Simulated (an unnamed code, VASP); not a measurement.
One calculation of TeBr6, two programs

```xyz
7
Lattice="7.6871 0.0000 0.0000 0.0000 7.6871 0.0000 0.0000 0.0000 7.6871" Properties=species:S:1:pos:R:3 pbc="T T T"
Te    0.0000    0.0000    0.0000
Br    3.8435    3.8435    1.1582
Br    3.8435    3.8435    6.5289
Br    1.1582    3.8435    3.8435
Br    6.5289    3.8435    3.8435
Br    3.8435    1.1582    3.8435
Br    3.8435    6.5289    3.8435
```

Alike in both runs: functional PBE; k mesh 4 × 4 × 4; occupations gaussian, width 0.1 eV; no spin polarisation.

The unnamed code relaxed the structure, and its values are those at the end. VASP's run is a single point on that final structure, the one shown.

|  | VASP | unnamed code |
| --- | --- | --- |
| version | VASP 6.6.1 | unnamed code |
| potentials or method | VASP PAW PBE potentials, release 64 (Te, Br) | scalar-relativistic, plane waves, PAW |
| plane-wave cutoff (eV) | 520 | 420 |
| valence electrons in the cell | 48 | 58 |

|  | VASP | unnamed code | unnamed code less VASP |
| --- | --- | --- | --- |
| gap on the k mesh at the Fermi level (eV) | none | none | - |
| pressure (GPa) | 0.3 | 0.3 | 0.00 |
| rms of the force components (eV/Å) | 0.013 | 0.008 | -0.0051 |

A gap of «none» marks a metal or a gap that the smearing closes. VASP's potentials hold 48 valence electrons a cell and the unnamed code's 58, so a difference there can come from the potentials and not from the codes.

Neither program's run includes spin-orbit coupling.

Time and hardware:

|  | unnamed code | VASP |
| --- | --- | --- |
| wall time | 70 s | not given |
| run on | 1 thread | 1 core |
| processor | Arm Neoverse V2 | Intel Xeon 6975P-C (Granite Rapids) |
| launch command | `dft run input.yaml --threads 1 --pin off --max-ram 2560MiB --backend cpu --events-out ev --progress --plain --runs-dir out` | `mpirun -np 1 vasp_std > vasp.out` |

Each time is that of a single run on a host shared with other jobs, which can slow it. The unnamed code's time covers its whole relaxation, of 8 steps. The unnamed code was a development build.
